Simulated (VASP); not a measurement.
# RbCdCO3F (P-6m2) in VASP: further runs

Runs on RbCdCO3F. Level: PBE. Tasks: single point, relaxation of cell and atoms.

All numbers are computed with VASP 6.6.1; they aren't measurements. Logs are shortened: lines on timing, memory, paths and dates and some standing lists are left out, and cuts for length are marked.

## Step 1: The cell of the first run

The structure is hexagonal, space group P-6m2 (No. 187). The conventional cell has a = 5.175 Å, b = 5.175 Å, c = 4.626 Å, α = 90.00°, β = 90.00°, γ = 120.00°. Rb (site symmetry -6m2) has 6 O at 2.87 Å and 3 F at 2.99 Å and 6 C at 3.78 Å and 6 Cd at 3.78 Å within 3.8 Å. Within 3.1 Å of Cd (site symmetry -6m2) lie 2 F at 2.31 Å and 6 O at 2.60 Å and 3 C at 2.99 Å. C (site symmetry -6m2) has 3 O at 1.29 Å within 1.7 Å. Within 1.7 Å of O (site symmetry mm2) lie 1 C at 1.29 Å. F (site symmetry -6m2) has 2 Cd at 2.31 Å and 3 Rb at 2.99 Å within 3.1 Å.

## Step 2: Single point, PBE

INCAR

```
SYSTEM = RbCdCO3F
  PREC = Accurate
  ENCUT = 520
  EDIFF = 1E-6
  ISMEAR = 0
  SIGMA = 0.02
  LREAL = .False.
  LASPH = .True.
  NELM = 60
  ALGO = Normal
  ISIF = 2
  LWAVE = .False.
  LCHARG = .True.
  GGA = PE
  LELF = .True.
  LVHAR = .True.
  NBANDS = 34
```

KPOINTS

```
regular mesh
0
Gamma
  6 6 6
  0 0 0
```

POSCAR

```
RbCdCO3F
1.0
    5.1754480542      0.0000000000      0.0000000000
   -2.5877240271      4.4820694909      0.0000000000
    0.0000000000      0.0000000000      4.6255369127
Rb Cd C O F
1 1 1 3 1
Direct
    0.0000000000      0.0000000000      0.0000000000
    0.6666666667      0.3333333333      0.5000000000
    0.3333333333      0.6666666667      0.5000000000
    0.1891507587      0.3783015173      0.5000000000
    0.1891507587      0.8108492413      0.5000000000
    0.6216984827      0.8108492413      0.5000000000
    0.6666666667      0.3333333333      0.0000000000
```

Potentials or basis: VASP PAW PBE potentials, release 64 (Rb_sv, Cd, C, O, F).

Launch:

```bash
> cat potpaw_PBE.64/Rb_sv/POTCAR potpaw_PBE.64/Cd/POTCAR potpaw_PBE.64/C/POTCAR potpaw_PBE.64/O/POTCAR potpaw_PBE.64/F/POTCAR > POTCAR
> mpirun -np 1 vasp_std > vasp.out
```

OUTCAR:

```text
SYSTEM = RbCdCO3F
   PREC = Accurate
   ENCUT = 520
   EDIFF = 1E-6
   ISMEAR = 0
   LREAL = .False.
   LASPH = .True.
   NELM = 60
   ISIF = 2
   GGA = PE

 ion  position               nearest neighbor table
   1  0.000  0.000  0.000-   4 2.87   4 2.87   6 2.87   6 2.87   5 2.87   5 2.87   7 2.99   7 2.99
                             7 2.99   2 3.78   3 3.78   2 3.78   3 3.78   3 3.78   2 3.78   3 3.78
   2  0.667  0.333  0.500-   7 2.31   7 2.31   6 2.60   5 2.60   5 2.60   6 2.60   4 2.60   4 2.60
                             1 3.78   1 3.78   1 3.78   1 3.78   1 3.78   1 3.78
   3  0.333  0.667  0.500-   5 1.29   4 1.29   6 1.29   1 3.78   1 3.78   1 3.78   1 3.78   1 3.78
                             1 3.78
   4  0.189  0.378  0.500-   3 1.29   2 2.60   2 2.60   1 2.87   1 2.87
   5  0.189  0.811  0.500-   3 1.29   2 2.60   2 2.60   1 2.87   1 2.87
   6  0.622  0.811  0.500-   3 1.29   2 2.60   2 2.60   1 2.87   1 2.87
   7  0.667  0.333  0.000-   2 2.31   2 2.31   1 2.99   1 2.99   1 2.99

  LATTYP: Found a hexagonal cell.
 ALAT       =     5.1754480542
 C/A-ratio  =     0.8937461770

  Lattice vectors:

 A1 = (   5.1754480542,   0.0000000000,   0.0000000000)
 A2 = (  -2.5877240271,   4.4820694909,   0.0000000000)
 A3 = (   0.0000000000,   0.0000000000,   4.6255369127)

Analysis of symmetry for initial positions (statically):
=====================================================================
 Subroutine PRICEL returns:
 Original cell was already a primitive cell.

 Routine SETGRP: Setting up the symmetry group for a
 hexagonal supercell.

 Subroutine GETGRP returns: Found 12 space group operations
 (whereof 12 operations were pure point group operations)
 out of a pool of 24 trial point group operations.

The static configuration has the point symmetry D_3h.

Analysis of symmetry for dynamics (positions and initial velocities):
=====================================================================
 Subroutine PRICEL returns:
 Original cell was already a primitive cell.

 Routine SETGRP: Setting up the symmetry group for a
 hexagonal supercell.

 Subroutine GETGRP returns: Found 12 space group operations
 (whereof 12 operations were pure point group operations)
 out of a pool of 24 trial point group operations.

The dynamic configuration has the point symmetry D_3h.

 Subroutine INISYM returns: Found 12 space group operations
 (whereof 12 operations are pure point group operations),
 and found     1 'primitive' translations

----------------------------------------------------------------------------------------

[... 103 lines left out ...]
   LREAL  =      F    real-space projection
   EDIFFG = 0.1E-04   stopping-criterion for IOM
   NSW    =      0    number of steps for IOM
   IBRION =     -1    ionic relax: 0-MD 1-quasi-New 2-CG
   NFREE  =      0    steps in history (QN), initial steepest desc. (CG)
   ISIF   =      2    stress and relaxation
   ISYM   =      2    0-nonsym 1-usesym 2-fastsym
   POTIM  = 0.5000    time-step for ionic-motion
   TEBEG  =    0.0;   TEEND  =   0.0 temperature during run
   PSTRESS=    0.0 pullay stress
   NELECT =      50.0000    total number of electrons
   NUPDOWN=      -1.0000    fix difference up-down
   EMIN   =  10.00;   EMAX   =-10.00  energy-range for DOS
   EFERMI =   0.00;   METHOD = LEGACY
   ISMEAR =     0;   SIGMA  =   0.02  broadening in eV -4-tet -1-fermi 0-gaus
   EFERMI_NEDOS =   21; number of points for ismear=-14 and -15
   IALGO  =     38    algorithm
   IMIX   =      4    mixing-type and parameters
     AMIX     =   0.40;   BMIX     =  1.00
     AMIX_MAG =   1.60;   BMIX_MAG =  1.00
  volume/ion in A,a.u.               =      15.33       103.44
  Fermi-wavevector in a.u.,A,eV,Ry     =   1.269215  2.398469 21.917724  1.610907
  Thomas-Fermi vector in A             =   2.402268
   LORBIT       =      0    0 simple, 1 ext, 2 COOP (PROOUT), +10 PAW based schemes
   GGA     = PE    functional components
   LHFCALC =     F    Hartree Fock is set to
   AEXX    =    0.0000 exact exchange contribution
   IVDW    =     0    specifies the selected vdW correction
   LEPSILON=     F    determine dielectric tensor
   LRPA    =     F    only Hartree local field effects (RPA)
 non-spin polarized calculation
 Gauss-broadening in eV      SIGMA  =   0.02
  energy-cutoff  :      520.00
  volume of cell :      107.30
 maximum number of plane-waves:      2934
 NGX is ok and might be reduce to    40
   NGX = 19   NGY = 19   NGZ = 17

 number of electron      50.0000010 magnetization

 Free energy of the ion-electron system (eV)
  ---------------------------------------------------
  ext. energy  EPLUGINS =         0.00000000
  ---------------------------------------------------
  free energy    TOTEN  =       -39.54277645 eV

  energy without entropy =      -39.54277645  energy(sigma->0) =      -39.54277645

 E-fermi :   0.0989     XC(G=0):  -9.2019

 val. band max:       -0.0811157154   @ k =   0.0000   0.0000   0.5000
 cond. band min:       1.4468492100   @ k =   0.0000   0.0000   0.0000
 fundamental gap:      1.5279649254
 Fermi energy:         0.0988531035

 k-point     1 :       0.0000    0.0000    0.0000
  band No.  band energies     occupation
      1     -24.2523      2.00000
      2     -21.8446      2.00000
      3     -21.4671      2.00000
      4     -18.6083      2.00000
      5     -18.6083      2.00000
      6      -8.5064      2.00000
[... 877 lines left out ...]
     33      10.1229      0.00000
     34      10.8999      0.00000

 [... further k-points ...]
[... 5 lines left out ...]
  --------------------------------------------------------------------------------------
  -------------------------------------------------------------------------------------
  Total        0.5781396      0.5781396      0.1232676     -0.0000000      0.0000000      0.0000000
  in kB        8.6328581      8.6328581      1.8406489     -0.0000000      0.0000000      0.0000000
  external PRESSURE =       6.3687884 kB  Pullay stress =       0.0000000 kB

 VOLUME and BASIS-vectors are now :
 -----------------------------------------------------------------------------
  energy-cutoff  :      520.00
  volume of cell :      107.30
      direct lattice vectors                 reciprocal lattice vectors
     5.175448054  0.000000000  0.000000000     0.193219986  0.111555611  0.000000000
    -2.587724027  4.482069491  0.000000000     0.000000000  0.223111222  0.000000000
     0.000000000  0.000000000  4.625536913     0.000000000  0.000000000  0.216191119

 POSITION                                       TOTAL-FORCE (eV/Angst)
 -----------------------------------------------------------------------------------
      0.00000      0.00000      0.00000        -0.000000      0.000000      0.000000
      2.58772      1.49402      2.31277        -0.000000      0.000000      0.000000
     -0.00000      2.98805      2.31277        -0.000000      0.000000      0.000000
      0.00000      1.69557      2.31277        -0.000000     -0.262585     -0.000000
     -1.11931      3.63428      2.31277        -0.227405      0.131292      0.000000
      1.11931      3.63428      2.31277         0.227405      0.131292      0.000000
      2.58772      1.49402      0.00000        -0.000000      0.000000      0.000000
 -----------------------------------------------------------------------------------
    total drift:                               -0.000000      0.000000      0.000000

  FREE ENERGIE OF THE ION-ELECTRON SYSTEM (eV)
  ---------------------------------------------------
  free  energy   TOTEN  =       -39.5427764504 eV

  energy  without entropy=      -39.5427764504  energy(sigma->0) =      -39.54277645
```

stdout:

```text
POSCAR found type information on POSCAR RbCdC O F
 POSCAR found :  5 types and       7 ions
 scaLAPACK will be used
 LDA part: xc-table for (Slater+PW92), standard interpolation
 POSCAR, INCAR and KPOINTS ok, starting setup
 FFT: planning ... GRIDC
 FFT: planning ... GRID_SOFT
 FFT: planning ... GRID
 WAVECAR not read
 entering main loop
```

Run time: 44 s. Hardware: 1 thread of Intel Xeon 6975P-C (Granite Rapids), shared host; peak memory 0.3 GiB.

Results:

```
Free energy            : -39.5428 eV
Pressure               : 0.6 GPa
Largest force          : 0.263 eV/Å
Band gap on the k mesh : 1.53 eV, indirect (the least direct gap lies 3.3 meV higher)
```

Forces on the atoms (eV/Å):
```
Rb   0.000  0.000  0.000
Cd   0.000  0.000  0.000
C    0.000  0.000  0.000
O    0.000 -0.263  0.000
O   -0.227  0.131  0.000
O    0.227  0.131  0.000
F    0.000  0.000  0.000
```

Levels at points of the mesh, in eV from the valence-band top:
| k point | band 23 | band 24 | band 25 | band 26 | band 27 | band 28 |
| --- | --- | --- | --- | --- | --- | --- |
| (0.00, 0.00, 0.00) | -1.45 | -1.45 | 0.00 | 1.53 | 5.99 | 6.24 |
| (0.50, 0.00, 0.00) | -1.43 | -1.23 | -0.16 | 3.65 | 5.87 | 6.06 |
| (0.00, 0.00, 0.50) | -1.25 | -1.25 | 0.00 | 3.50 | 5.21 | 6.14 |
| (0.50, 0.00, 0.50) | -1.51 | -1.25 | -0.16 | 4.90 | 6.02 | 6.74 |

A k mesh can miss the band edges. A hybrid or GW would open this gap; PBE tends to underestimate it.

## Step 3: Relaxation of cell and atoms, PBE

This run uses another cell than the first one, of 15.42 Å³/atom, 1.006 times its volume.

INCAR

```
SYSTEM = RbCdCO3F
ALGO     = Normal         ! electronic algorithm
EDIFF    = 1E-6           ! SCF threshold, eV
EDIFFG   = -0.005         ! ionic threshold
ENCUT    = 600            ! plane-wave cutoff, eV
GGA      = PE             ! functional
IBRION   = 2              ! ionic algorithm
ISIF     = 3              ! what is computed and relaxed
ISMEAR   = 0              ! smearing method
LASPH    = .True.         ! aspherical terms in the spheres
LCHARG   = .False.        ! write CHGCAR
LREAL    = .False.        ! projectors in reciprocal space
LWAVE    = .False.        ! write WAVECAR
NELM     = 60             ! most SCF steps
NSW      = 100            ! ionic steps
PREC     = Accurate       ! precision mode
SIGMA    = 0.02           ! smearing width, eV
```

KPOINTS

```
k-points
0
Gamma
  6 6 6
  0 0 0
```

POSCAR

```
RbCdCO3F
1.0
    5.1958175382      0.0000000000      0.0000000000
   -2.5979087691      4.4997099815      0.0000000000
    0.0000000000      0.0000000000      4.6169554150
Rb Cd C O F
1 1 1 3 1
Direct
    0.0000000000      0.0000000000      0.0000000000
    0.6666666667      0.3333333333      0.5000000000
    0.3333333333      0.6666666667      0.5000000000
    0.1896792471      0.3793584941      0.5000000000
    0.1896792471      0.8103207529      0.5000000000
    0.6206415059      0.8103207529      0.5000000000
    0.6666666667      0.3333333333      0.0000000000
```

Potentials or basis: VASP PAW PBE potentials, release 64 (Rb_sv, Cd, C, O, F).

Launch:

```bash
> cat potpaw_PBE.64/Rb_sv/POTCAR potpaw_PBE.64/Cd/POTCAR potpaw_PBE.64/C/POTCAR potpaw_PBE.64/O/POTCAR potpaw_PBE.64/F/POTCAR > POTCAR
> mpirun -np 1 vasp_std > vasp.out
```

Run time: 4.6 min. Hardware: 1 thread of Intel Xeon 6975P-C (Granite Rapids), shared host; peak memory 0.34 GiB.

Results (log left out):

```yaml
Free_energy: -39.5587 eV
Relaxed_volume: 15.34 Å³/atom
Relaxed_cell: a = 5.173 Å, b = 5.173 Å, c = 4.632 Å, α = 90.00°, β = 90.00°, γ = 120.00°
Space_group_after_relaxing_to_0.05_Å: P-6m2 (No. 187)
Energy_gained_by_relaxing: 0.4 meV/atom
Ionic_steps: 14
Pressure_after_relaxing: 0.0 GPa
Largest_force_after_relaxing: 0.004 eV/Å
Band_gap_on_the_k_mesh: 1.54 eV, indirect (the least direct gap lies 3.3 meV higher)
```

Forces in eV/Å, atoms in the order of the input:
```
Rb   0.000  0.000  0.000
Cd   0.000  0.000  0.000
C    0.000  0.000  0.000
O    0.000  0.004  0.000
O    0.004 -0.002  0.000
O   -0.004 -0.002  0.000
F    0.000  0.000  0.000
```

Step by step:
| step | energy change (eV) | largest force (eV/Å) | pressure (GPa) | volume (Å³) |
| --- | --- | --- | --- | --- |
| 1 | 0.0000 | 0.2726 | 0.15 | 107.94 |
| 2 | 0.0101 | 0.6801 | -1.50 | 108.17 |
| 3 | -0.0015 | 0.0173 | -0.28 | 108.00 |
| 4 | -0.0021 | 0.0124 | -0.12 | 107.66 |
| 5 | -0.0024 | 0.0077 | 0.08 | 107.24 |
| 6 | -0.0026 | 0.0164 | 0.02 | 107.29 |
| 7 | -0.0027 | 0.0525 | -0.08 | 107.36 |
| 8 | -0.0027 | 0.0348 | -0.05 | 107.36 |
| 9 | -0.0027 | 0.0093 | 0.02 | 107.37 |
| 10 | -0.0027 | 0.0059 | 0.00 | 107.36 |
| 11 | -0.0027 | 0.0094 | 0.00 | 107.36 |
| 12 | -0.0027 | 0.0087 | 0.00 | 107.36 |
| 13 | -0.0027 | 0.0070 | 0.00 | 107.36 |
| 14 | -0.0027 | 0.0042 | 0.00 | 107.36 |

Final structure:
```
CELL_PARAMETERS angstrom
5.17349 0.00000 0.00000
-2.58675 4.48037 0.00000
0.00000 0.00000 4.63189
ATOMIC_POSITIONS crystal
Rb 0.00000 0.00000 0.00000
Cd 0.66667 0.33333 0.50000
C 0.33333 0.66667 0.50000
O 0.18866 0.37732 0.50000
O 0.18866 0.81134 0.50000
O 0.62268 0.81134 0.50000
F 0.66667 0.33333 0.00000
```

Levels at points of the mesh, in eV from the valence-band top:
| k point | band 21 | band 22 | band 23 | band 24 | band 25 | band 26 | band 27 | band 28 | band 29 | band 30 |
| --- | --- | --- | --- | --- | --- | --- | --- | --- | --- | --- |
| (0.00, 0.00, 0.00) | -1.73 | -1.73 | -1.43 | -1.43 | 0.00 | 1.54 | 5.94 | 6.25 | 8.70 | 8.70 |
| (0.50, 0.00, 0.00) | -2.70 | -1.89 | -1.42 | -1.21 | -0.16 | 3.67 | 5.83 | 6.08 | 8.41 | 9.03 |
| (0.00, 0.00, 0.50) | -1.89 | -1.89 | -1.24 | -1.24 | 0.00 | 3.51 | 5.19 | 6.13 | 8.82 | 8.82 |
| (0.50, 0.00, 0.50) | -2.14 | -1.57 | -1.49 | -1.23 | -0.16 | 4.91 | 5.97 | 6.75 | 7.50 | 8.27 |

A k mesh can miss the band edges. PBE gaps usually lie below the measured ones, often by a third to a half.
